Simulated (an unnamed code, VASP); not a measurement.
## Two plane-wave programs on Si3Cl

```
CELL_PARAMETERS angstrom
0.00000 3.17675 3.17675
3.17675 0.00000 3.17675
3.17675 3.17675 0.00000
ATOMIC_POSITIONS crystal
Si 0.50000 0.50000 0.50000
Si 0.25000 0.25000 0.25000
Si 0.75000 0.75000 0.75000
Cl 0.00000 0.00000 0.00000
```

Alike in both runs: functional PBE; k mesh 4 × 4 × 4; occupations gaussian, width 0.1 eV; no spin polarisation.

The unnamed code relaxed the structure, and its values are those at the end. VASP's run is a single point on that final structure, the one shown.

|  | VASP | unnamed code |
| --- | --- | --- |
| version | VASP 6.6.1 | unnamed code |
| potentials or method | VASP PAW PBE potentials, release 64 (Si, Cl) | scalar-relativistic, plane waves, PAW |
| plane-wave cutoff (eV) | 500 | 420 |
| valence electrons in the cell | 19 | 19 |

```tsv
	VASP	unnamed code	unnamed code less VASP
gap on the k mesh at the Fermi level (eV)	none	none	-
pressure (GPa)	-0.1	0.0	+0.04
```

A gap of «none» marks a metal or a gap that the smearing closes.

The k mesh is coarse, so the values compare programs but aren't converged.

Cost of the runs:

- unnamed code: 2.9 s of wall time on 1 thread of an Intel Xeon 6975P-C (Granite Rapids), started by `dft run input.yaml --threads 1 --pin off --max-ram 2560MiB --backend cpu --events-out ev --progress --plain --runs-dir out`.

Each run was timed once on a host shared with other jobs, which can slow it. The unnamed code's time covers its whole relaxation, of 6 steps. The unnamed code was a development build. These times show the scale of the cost.
